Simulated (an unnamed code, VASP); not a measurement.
One calculation of Al2Ru, two programs

```
Al Ru
1.0
     0.00000    3.96728    4.36153
     2.13530    0.00000    4.36153
     2.13530    3.96728    0.00000
Al Ru
4 2
Direct
  0.07890 0.42110 0.07890
  0.42110 0.07890 0.42110
  0.17110 0.82890 0.17110
  0.82890 0.17110 0.82890
  0.75000 0.75000 0.75000
  0.50000 0.50000 0.50000
```

Change from the starting cell: volume 12.316 Å^3 an atom, stretch along a over the lengths across it, relative to the relaxed cell 0.9135.

Alike in both runs: task single point; functional LDA; k mesh 10 × 10 × 10; occupations gaussian, width 0.03 eV; no spin polarisation.

|  | VASP | unnamed code |
| --- | --- | --- |
| version | VASP 6.6.1 | unnamed code |
| potentials or method | VASP PAW LDA potentials, release 64 (Al, Ru_pv), cutoff 520 eV | scalar-relativistic, plane waves, PAW |
| valence electrons in the cell | 40 | 44 |

The unnamed code gave:

| Item | Value |
| --- | --- |
| gap on the k mesh at the Fermi level (eV) | none |
| pressure (GPa) | 20.9 |
| traceless stress, the component that is largest in VASP (GPa) | 21.97 |
| rms of the force components (eV/Å) | 0.222 |

Question: Estimate VASP's values.

Answer: gap on the k mesh at the Fermi level (eV): none; pressure (GPa): 21.6; traceless stress, the component that is largest in VASP (GPa): 22.05; rms of the force components (eV/Å): 0.223.

LDA's correlation is that of Perdew and Zunger in VASP and of Perdew and Wang (1992) in the unnamed code. Atom by atom the forces differ by 0.001 eV/Å (rms over components). A gap of «none» marks a metal or a gap that the smearing closes. VASP's potentials hold 40 valence electrons a cell and the unnamed code's 44, so a difference there can come from the potentials and not from the codes.

Time and hardware:

- unnamed code: 11 s of wall time on 4 threads of an Arm Neoverse N1, started by `dft run input.yaml --threads 4 --pin off --max-ram 8192MiB --backend cpu --events-out ev --progress --plain --runs-dir out`.

Each run was timed once on a host shared with other jobs, which can slow it. A run may also have computed things that aren't shown. The unnamed code was a development build. These times show the scale of the cost.
